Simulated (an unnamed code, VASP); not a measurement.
# Two plane-wave programs on Hf2Nb

```xyz
6
Lattice="0.0000 3.9997 3.9997 3.9997 0.0000 3.9997 3.9997 3.9997 0.0000" Properties=species:S:1:pos:R:3 pbc="T T T"
Hf    4.9996    4.9996    4.9996
Hf    4.9996    2.9998    2.9998
Hf    2.9998    2.9998    4.9996
Hf    2.9998    4.9996    2.9998
Nb    0.0000    0.0000    0.0000
Nb    1.9999    1.9999    1.9999
```

Alike in both runs: functional PBE; k mesh 4 × 4 × 4; occupations gaussian, width 0.1 eV; no spin polarisation.

The unnamed code relaxed the structure, and its values are those at the end. VASP's run is a single point on that final structure, the one shown.

|  | VASP | unnamed code |
| --- | --- | --- |
| version | VASP 6.6.1 | unnamed code |
| potentials or method | VASP PAW PBE potentials, release 64 (Hf_pv, Nb_sv) | scalar-relativistic, plane waves, PAW |
| plane-wave cutoff (eV) | 520 | 420 |
| valence electrons in the cell | 66 | 130 |

```csv
,VASP,unnamed code,unnamed code less VASP
gap on the k mesh at the Fermi level (eV),none,none,-
pressure (GPa),-0.2,0.1,+0.33
```

A gap of «none» marks a metal or a gap that the smearing closes. With one functional, cell and mesh, what is left measures potentials, basis and numerics. VASP's potentials hold 66 valence electrons a cell and the unnamed code's 130, so a difference there can come from the potentials and not from the codes.

Spin-orbit coupling is off throughout.

How long it took:

- unnamed code: 8.8 s of wall time on 1 thread of an Intel Xeon 6975P-C (Granite Rapids), started by `dft run input.yaml --threads 1 --pin off --max-ram 2560MiB --backend cpu --events-out ev --progress --plain --runs-dir out`.

Each run was timed once on a host shared with other jobs, which can slow it. The unnamed code's time covers its whole relaxation, of 3 steps. The unnamed code was a development build. These times show the scale of the cost.
